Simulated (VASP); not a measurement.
Runs of VASP 6.6.1 on VN. Symmetry: Fm-3m, No. 225, cubic system. The conventional cell has a = 4.125 Å, b = 4.125 Å, c = 4.125 Å, α = 90.00°, β = 90.00°, γ = 90.00°. Within 2.7 Å of V (site symmetry m-3m) lie 6 N at 2.06 Å. N (site symmetry m-3m) has 6 V at 2.06 Å within 2.7 Å. 

```csv
level,potentials or basis,U,smearing,LDAUTYPE,hund's J,gap on the mesh (eV),pressure (GPa),moment (μB)
LDA,"VASP PAW LDA potentials, release 64 (V_sv, N)",-,gaussian 0.096 eV,-,-,none,-17.5,0.31
PBE+D3(BJ),"VASP PAW PBE potentials, release 64 (V_sv, N)",-,gaussian 0.1 eV,-,-,none,-8.9,0.33
PBE+U,"VASP PAW PBE potentials, release 64 (V_sv, N)","V d U = 4.2 eV, J = 0.33 eV",gaussian 0.1 eV,1,0.33,none,34.0,1.92
PBE,"VASP PAW PBE potentials, release 64 (V_sv, N)",-,gaussian 0.1 eV,-,-,none,(c),0.33
BLYP,"VASP PAW PBE potentials, release 64 (V_sv, N)",-,gaussian 0.1 eV,-,-,none,(b),0.35
PBE,"VASP PAW PBE potentials, release 64 (V_sv, N)",-,tetrahedron,-,-,none,-1.1,0.01
PBE,"VASP PAW PBE potentials, release 64 (V_sv, N)",-,methfessel-paxton 0.31 eV,-,-,none,0.3,(a)
```

Alike in all rows: task single point; spin collinear, ferromagnetic start; cell as given; k mesh 6 × 6 × 6; cutoff (eV) 600.

Problem. Estimate the missing entries.

Solution. (a) 0.49; (b) 11.3; (c) -0.2.

Caveats: all runs use coarse meshes; a moment this small can come from the mesh or the smearing (at least some runs); the PAW data sets were made with another functional, which shifts forces and pressure a little (at least some runs); tetrahedron occupations give inexact forces and stress in metals (at least some runs).

A gap of «none» marks levels without a gap at the run's occupations.

Wall times with 2 atoms in the input: LDA single point, 17 s; PBE+D3(BJ) single point, 17 s; PBE+U single point, 20 s; PBE single point (3 runs), 16 to 22 s each; BLYP single point, 30 s. They ran on one MPI rank of Intel Xeon 8259CL. Launch command: `mpirun -np 1 vasp_std > vasp.out`. The times give a sense of scale, and aren't a controlled comparison. The hosts were shared, so the times are rough.
